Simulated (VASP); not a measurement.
Ge3N4: electric field gradients with PBE

Ge3N4:

```
CELL_PARAMETERS angstrom
0.00000 4.15455 4.15455
4.15455 0.00000 4.15455
4.15455 4.15455 0.00000
ATOMIC_POSITIONS crystal
Ge 0.12500 0.12500 0.12500
Ge 0.62500 0.12500 0.12500
Ge 0.12500 0.12500 0.62500
Ge 0.12500 0.62500 0.12500
Ge 0.50000 0.50000 0.50000
Ge 0.75000 0.75000 0.75000
N 0.88320 0.88320 0.88320
N 0.89960 0.36680 0.36680
N 0.88320 0.88320 0.35040
N 0.36680 0.89960 0.36680
N 0.35040 0.88320 0.88320
N 0.36680 0.36680 0.36680
N 0.88320 0.35040 0.88320
N 0.36078 0.37282 0.90562
```

This cell differs from its parent crystal: atom 14 (N) moved by 0.05 Å.

```json
{
  "Program": "VASP 6.6.1",
  "Task": "electric field gradients",
  "Functional": "PBE",
  "Potentials or basis": "VASP PAW PBE potentials, release 64 (Ge_d, N)",
  "Cutoff": "520 eV",
  "k mesh": "6 × 6 × 6",
  "Occupations": "fermi-dirac, width 0.02 eV",
  "Spin": "no spin polarisation",
  "Dipole correction": "no",
  "Further INCAR settings": "ALGO = Normal; EDIFF = 1e-08; NBANDS = 75"
}
```

```yaml
Pressure: 0.4 GPa
Largest_force: 0.882 eV/Å
Band_gap_on_the_k_mesh: 1.89 eV
Largest_electric_field_gradient_by_atom: Ge -10.5, -9.7, -17.4, +12.7, -0.2 (each value once); N +42.1, +42.9, +42.0, +41.8, +41.7 (each value once) V/Å²
```

Forces in eV/Å, atoms in the order of the input:
```
Ge   0.059  0.013 -0.012
Ge   0.059  0.012 -0.013
Ge  -0.004 -0.010  0.010
Ge   0.265 -0.001  0.001
Ge   0.156  0.075 -0.075
Ge  -0.006  0.000  0.000
N    0.073 -0.109 -0.005
N    0.112 -0.017 -0.129
N    0.007  0.001 -0.001
N   -0.029  0.013 -0.013
N    0.073  0.005  0.109
N    0.112  0.129  0.017
N   -0.007 -0.005  0.005
N   -0.870 -0.106  0.106
```

Stress tensor (GPa, compression positive):
```
 0.71 -0.02  0.02
-0.02  0.28 -0.04
 0.02 -0.04  0.28
```

Levels at points of the mesh, in eV from the valence-band top:
| k point | band 58 | band 59 | band 60 | band 61 | band 62 | band 63 | band 64 | band 65 | band 66 | band 67 |
| --- | --- | --- | --- | --- | --- | --- | --- | --- | --- | --- |
| (0.00, 0.00, 0.00) | -0.32 | -0.31 | -0.02 | 0.00 | 0.00 | 1.89 | 2.12 | 2.14 | 2.20 | 2.53 |
| (0.50, 0.00, 0.00) | -0.70 | -0.65 | -0.55 | -0.11 | -0.09 | 3.51 | 3.65 | 4.70 | 4.79 | 5.04 |
| (0.00, 0.50, 0.00) | -0.70 | -0.67 | -0.55 | -0.09 | -0.09 | 3.45 | 3.64 | 4.73 | 4.74 | 5.08 |
| (0.00, 0.00, 0.50) | -0.69 | -0.68 | -0.55 | -0.11 | -0.10 | 3.54 | 3.64 | 4.68 | 4.79 | 5.03 |
| (0.50, 0.50, 0.00) | -1.71 | -0.95 | -0.94 | -0.17 | -0.15 | 4.67 | 4.72 | 5.46 | 5.51 | 5.80 |
| (0.00, 0.50, 0.50) | -1.74 | -0.95 | -0.94 | -0.16 | -0.15 | 4.72 | 4.76 | 5.48 | 5.51 | 5.83 |

Electric field gradients, principal values (V/Å²):
```
atom    least   middle  greatest (by size)
1 Ge    4.529    5.925             -10.454
2 Ge    4.530    5.927             -10.456
3 Ge    4.815    4.899              -9.714
4 Ge    5.237   12.149             -17.386
5 Ge   -6.061   -6.591              12.651
6 Ge    0.103    0.134              -0.237
 7 N  -20.128  -21.955              42.083
 8 N  -21.194  -21.744              42.939
 9 N  -20.883  -21.140              42.023
10 N  -20.906  -20.923              41.829
11 N  -20.129  -21.954              42.083
12 N  -21.194  -21.745              42.938
13 N  -20.886  -21.160              42.046
14 N  -19.293  -22.365              41.658
```

Wall time 2.9 min on 4 MPI ranks on Intel(R) Xeon(R) 6975P-C (Granite Rapids), with other jobs on the host, peak memory 0.65 GiB a rank.

Caveat: the cell differs from its parent crystal (atom 14 (N) moved by 0.05 Å); without QUAD_EFG the Cq values of the log hold for a quadrupole moment of 1 mb, not for the nuclei. A k mesh can miss the band edges.
